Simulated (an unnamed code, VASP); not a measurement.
## BiClO in VASP and in the unnamed code

```
Bi Cl O
1.0
     3.89340    0.00000    0.00000
     0.00000    3.89340    0.00000
     0.00000    0.00000    7.49319
Bi Cl O
2 2 2
Direct
  0.00000 0.50000 0.83230
  0.50000 0.00000 0.16770
  0.50000 0.00000 0.65358
  0.00000 0.50000 0.34642
  0.00000 0.00000 0.00000
  0.50000 0.50000 0.00000
```

Alike in both runs: task relaxation of cell and atoms; functional r2SCAN; k mesh 6 × 6 × 4; occupations gaussian, width 0.02 eV; no spin polarisation.

|  | VASP | unnamed code |
| --- | --- | --- |
| version | VASP 6.6.1 | unnamed code |
| potentials or method | VASP PAW PBE potentials, release 64 (Bi_d, Cl, O) | scalar-relativistic, plane waves, PAW |
| plane-wave cutoff (eV) | 600 | 500 |
| valence electrons in the cell | 56 | 56 |

|  | VASP | unnamed code | unnamed code less VASP |
| --- | --- | --- | --- |
| gap on the k mesh at the Fermi level, each at its own relaxed structure (eV) | 3.05 | 3.06 | +0.009 |
| relaxed volume (Å³/atom) | 19.06 | 19.15 | +0.085 |
| relaxed length of the cell vector where the two differ most in proportion (Å) | 7.515 | 7.577 | +0.0614 |

VASP's potentials were made for PBE, not for r2SCAN.

Neither program's run includes spin-orbit coupling.

Time and hardware:

- unnamed code: 161 s of wall time on 1 thread of an Intel Xeon Platinum 8175M (Skylake/Cascade Lake), started by `dft run input.yaml --threads 1 --pin off --max-ram 2560MiB --backend cpu --events-out ev --progress --plain --runs-dir out`.

Each time is that of a single run on a host shared with other jobs, which can slow it. The unnamed code's time covers its whole relaxation, of 6 steps. The unnamed code was a development build.
